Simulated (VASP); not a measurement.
Wanted: the native input for a VASP 6.6.1 run.

```yaml
Task: single point
Functional: PBE
Potentials_or_basis: VASP PAW PBE potentials, release 64 (In_d, As)
Cutoff: 520 eV
k_mesh: 2 × 2 × 2
Occupations: fermi-dirac, width 0.02 eV
Spin: no spin polarisation
Dipole_correction: no
Further_INCAR_settings: LREAL = Auto; ALGO = Normal; EDIFF = 1e-07; NBANDS = 86
```

The structure of InAs lies in POSCAR:

```
InAs
1.0
    0.0000000000      6.1091831863      6.1091831863
    6.1091831863      0.0000000000      6.1091831863
    6.1091831863      6.1091831863      0.0000000000
In As
8 8
Direct
    0.0030594106      0.0135234936     -0.0073089149
    0.0020356240     -0.0106114022      0.5008798896
    0.0014992184      0.5164816480     -0.0028473528
   -0.0002724587      0.5089358766      0.4920231410
    0.4890702912      0.0070876906      0.0062687595
    0.5033430667      0.0102735502      0.5082772779
    0.5066339322      0.5025459880      0.0000369116
    0.5113832577      0.4783611673      0.5034599399
    0.1168578480      0.1392436557      0.1206351123
    0.1108476337      0.1304476353      0.6206139813
    0.1326665080      0.6327842663      0.1260445098
    0.1275085353      0.6240976713      0.6193703617
    0.6266074994      0.1224823315      0.1321777356
    0.6356051835      0.1082446671      0.6447679469
    0.6217804221      0.6327830386      0.1258301604
    0.6286637481      0.6280620310      0.6184610749
```

One way to write it, as run:

INCAR

```
ALGO = Normal
EDIFF = 1E-7
ENCUT = 520
GGA = PE
ISIF = 2
ISMEAR = -1
LASPH = T
LCHARG = F
LREAL = Auto
LWAVE = F
NBANDS = 86
NELM = 60
PREC = Accurate
SIGMA = 0.02
```

KPOINTS

```
k-points
0
Gamma
  2 2 2
```

Potentials or basis: VASP PAW PBE potentials, release 64 (In_d, As).

Run with:

```sh
$ cat potpaw_PBE.64/In_d/POTCAR potpaw_PBE.64/As/POTCAR > POTCAR
$ mpirun -np 1 vasp_std > vasp.out
```

Results of the run:

```yaml
Pressure: 2.6 GPa
Largest_force: 0.939 eV/Å
Band_gap_on_the_k_mesh: 0.02 eV
```

Caveat: the k points lie up to 0.45 Å⁻¹ apart; the atoms stand as in a frame of molecular dynamics; semilocal functionals underestimate gaps, and a narrow one can read as zero; spin-orbit coupling is left out, which moves the levels of the heavy elements.

Wall time 5 min on 1 thread of Intel(R) Xeon(R) 6975P-C (Granite Rapids) (shared host), peak memory 0.64 GiB.
